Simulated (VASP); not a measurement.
Input of a VASP 6.6.1 run:

File INCAR:

```
SYSTEM = TmC
PREC = Accurate
ENCUT = 520
EDIFF = 1E-6
ISMEAR = 0
SIGMA = 0.05
LREAL = .False.
LASPH = .True.
NELM = 150
ALGO = Normal
ISIF = 2
LWAVE = .False.
LCHARG = .False.
ISPIN = 2
MAGMOM = 1.8 0
LORBIT = 11
LMAXMIX = 6
GGA = PS
NBANDS = 24
```

File KPOINTS:

```
regular mesh
0
Gamma
  10 10 10
  0 0 0
```

Contents of POSCAR:

```
TmC
1.0
    0.0000000000      2.6247221877      2.6247221877
    2.6247221877      0.0000000000      2.6247221877
    2.6247221877      2.6247221877      0.0000000000
Tm C
1 1
Direct
    0.0000000000      0.0000000000      0.0000000000
    0.2538099270      0.2538099270      0.2461900730
```

Potentials or basis: VASP PAW PBE potentials, release 64 (Tm, C).

Run with:

```bash
$ cat potpaw_PBE.64/Tm/POTCAR potpaw_PBE.64/C/POTCAR > POTCAR
$ mpirun -np 1 vasp_std > vasp.out
```

Q: Estimate the net moment.

A: 1.83 μB per cell.

Q: Predict the largest force.

A: 0.149 eV/Å.

Q: Estimate the pressure.

A: 0.9 GPa.

Stress tensor (GPa, compression positive):
```
 0.94 -0.71  0.00
-0.71  0.94  0.00
 0.00  0.00  0.89
```

Caveat: the cell differs from its parent crystal (atom 2 (C) moved 0.02 Å along z); the magnetic or orbital state may not be the lowest; the PAW data sets were made with another functional, which shifts forces and pressure a little. The state reached can hang on the start; a lower one may exist.

The PBEsol single point behind this (2 atoms in its input) took 15 min (wall time) on one MPI rank of Intel Xeon Platinum 8488C (Sapphire Rapids). The host was shared with other jobs.
